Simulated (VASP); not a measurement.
Ni, 1 atom in the cell. The structure is cubic, space group Fm-3m (No. 225). The conventional cell has a = 3.718 Å, b = 3.718 Å, c = 3.718 Å, α = 90.00°, β = 90.00°, γ = 90.00°. Within 3.5 Å of Ni (site symmetry m-3m) lie 12 Ni at 2.63 Å. 

| Property | Result |
| --- | --- |
| Program | VASP 6.6.1 |
| Task | single point |
| Functional | PBE |
| Potentials or basis | VASP PAW PBE potentials, release 64 (Ni) |
| Cutoff | 520 eV |
| k mesh | 24 × 24 × 24 |
| Occupations | gaussian, width 0.15 eV |
| Spin | collinear spin, ferromagnetic start |
| Starting moments | [0.5] μB |
| Fixed moment | 0.5 μB |
| Dipole correction | no |
| Further INCAR settings | ALGO = Normal; EDIFF = 1e-07; NBANDS = 15 |

Potentials or basis: VASP PAW PBE potentials, release 64 (Ni).

Command:

```sh
$ cat potpaw_PBE.64/Ni/POTCAR > POTCAR
$ mpirun -np 1 vasp_std > vasp.out
```

Hardware: 1 thread of Intel(R) Xeon(R) 6975P-C (Granite Rapids), with other jobs on the host.

**Question.** How long does it take, and how much memory?

**Answer.** Wall time 63 s on 1 thread of Intel(R) Xeon(R) 6975P-C (Granite Rapids), on a shared host, peak memory 0.22 GiB. Counts: scf iterations 14, k points 413.
